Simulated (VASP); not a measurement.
Wanted: the native input for a VASP 6.6.1 run.

```
Task                   : single point
Functional             : PBE
Potentials or basis    : VASP PAW PBE potentials, release 64 (V_sv, Se)
Cutoff                 : 520 eV
k mesh                 : 20 × 20 × 20
Occupations            : gaussian, width 0.1 eV
Spin                   : no spin polarisation
Dipole correction      : no
Further INCAR settings : ALGO = Normal; EDIFF = 1e-06; NBANDS = 23
```

The structure of V2Se lies in POSCAR:

```
V2Se
1.0
   -1.6189420947      1.6189420947      4.0702318075
    1.6189420947     -1.6189420947      4.0702318075
    1.6189420947      1.6189420947     -4.0702318075
V Se
2 1
Direct
    0.6760597640      0.6760597640      0.0000000000
    0.3239402360      0.3239402360      0.0000000000
    0.0000000000      0.0000000000      0.0000000000
```

These files were run (other wordings do the same):

INCAR

```
PREC = Accurate ; ENCUT = 520
EDIFF = 1E-6 ; ISMEAR = 0
SIGMA = 0.1 ; LREAL = F
LASPH = T ; NELM = 80
ALGO = Normal ; ISIF = 2
LWAVE = F ; LCHARG = T
GGA = PE ; LELF = T
LVHAR = T ; NBANDS = 23
```

KPOINTS

```
Automatic mesh
0
Gamma
  20 20 20
```

Potentials or basis: VASP PAW PBE potentials, release 64 (V_sv, Se).

Launch:

```console
$ cat potpaw_PBE.64/V_sv/POTCAR potpaw_PBE.64/Se/POTCAR > POTCAR
$ mpirun -np 1 vasp_std > vasp.out
```

It gave:

- Pressure: 0.2 GPa
- Largest force: 0.010 eV/Å
- Band gap on the k mesh: zero (bands 16 and 17 overlap by 1.53 eV)

Caveat: the run has no spin polarisation.

It took 4.6 min on 1 thread of Intel(R) Xeon(R) 6975P-C (Granite Rapids), on a shared host, peak memory 0.65 GiB.
